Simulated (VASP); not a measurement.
Input of a VASP 6.6.1 run:

The input INCAR:

```
ALGO     = Normal         # electronic algorithm
EDIFF    = 1E-6           # SCF threshold, eV
ENCUT    = 520            # plane-wave cutoff, eV
GGA      = PE             # functional
ISIF     = 2              # what is computed and relaxed
ISMEAR   = 0              # smearing method
LASPH    = True           # aspherical terms in the spheres
LCHARG   = False          # write CHGCAR
LREAL    = False          # projectors in reciprocal space
LWAVE    = False          # write WAVECAR
NBANDS   = 26             # bands
NELM     = 80             # most SCF steps
PREC     = Accurate       # precision mode
SIGMA    = 0.1            # smearing width, eV
```

The input KPOINTS:

```
k-points
0
Gamma
  10 10 8
```

POSCAR

```
CoSi2
1.0
    2.7000386034      2.7000386034      0.0000000000
   -2.7000386034      2.7000386034      0.0000000000
    0.0000000000      0.0000000000      5.1990817772
Co Si
2 4
Direct
    0.0000000000      0.0000000000      0.0000000000
    0.5000000000      0.5000000000      0.5000000000
    0.0000000000      0.5000000000      0.7500000000
    0.5000000000      0.0000000000      0.7500000000
    0.5000000000      0.0000000000      0.2500000000
    0.0000000000      0.5000000000      0.2500000000
```

Potentials or basis: VASP PAW PBE potentials, release 64 (Co, Si).

Run with:

```sh
$ cat potpaw_PBE.64/Co/POTCAR potpaw_PBE.64/Si/POTCAR > POTCAR
$ mpirun -np 1 vasp_std > vasp.out
```

Question: What does it give for the band gap on the k mesh?

Answer: Zero (bands 17 and 18 overlap by 2.89 eV).

Question: What does it give for the pressure?

Answer: 2.9 GPa.

Stress tensor (GPa, compression positive):
```
1.46 0.00 0.00
0.00 1.46 0.00
0.00 0.00 5.63
```

Caveat: the cell differs from its parent crystal (uniaxial strain along c: -3.0 %). Spin polarisation is off, so any magnetic state and its effect on volume and gap are missing.

Cost: the PBE single point behind this (6 atoms in its input) took 95 s on one MPI rank of AMD EPYC 9R45 (Zen 5). The host was shared, so the time is rough.
